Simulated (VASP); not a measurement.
Set up this calculation in VASP 6.6.1, as the native input.

```
Task                   : single point
Functional             : PBEsol
Dispersion             : D3(BJ)
Potentials or basis    : VASP PAW PBE potentials, release 64 (Ac, P)
Cutoff                 : 500 eV
k mesh                 : 8 × 8 × 8
Occupations            : fermi-dirac, width 0.05 eV
Spin                   : no spin polarisation
Dipole correction      : no
Further INCAR settings : ALGO = Normal; EDIFF = 1e-06; NBANDS = 15
```

The structure of AcP lies in POSCAR:

```
AcP
1.0
    0.0000000000      3.1116635987      3.1116635987
    3.1116635987      0.0000000000      3.1116635987
    3.1116635987      3.1116635987      0.0000000000
Ac P
1 1
Direct
    0.5000000000      0.5000000000      0.5000000000
    0.0000000000      0.0000000000      0.0000000000
```

These files were run (other wordings do the same):

INCAR

```
  PREC = Accurate
  ENCUT = 500
  EDIFF = 1E-6
  ISMEAR = -1
  SIGMA = 0.05
  LREAL = False
  LASPH = True
  NELM = 200
  ALGO = Normal
  ISIF = 2
  LWAVE = False
  LCHARG = False
  GGA = PS
  IVDW = 12
  NBANDS = 15
  GGA_COMPAT = False
  LMAXMIX = 6
```

KPOINTS

```
regular mesh
0
Gamma
  8 8 8
```

Potentials or basis: VASP PAW PBE potentials, release 64 (Ac, P).

Run with:

```console
$ cat potpaw_PBE.64/Ac/POTCAR potpaw_PBE.64/P/POTCAR > POTCAR
$ mpirun -np 1 vasp_std > vasp.out
```

Results of the run:

```json
{"Pressure": "-2.4 GPa", "Band gap on the k mesh": "zero (bands 8 and 9 overlap by 0.08 eV)", "Dispersion energy per atom": "-0.418 eV"}
```

Caveat: the PAW data sets were made with another functional, which shifts forces and pressure a little; spin-orbit coupling is left out, which moves the levels of the heavy elements.

It took 16 s on 1 thread of Intel(R) Xeon(R) Platinum 8488C (Sapphire Rapids) (shared host), peak memory 0.2 GiB.
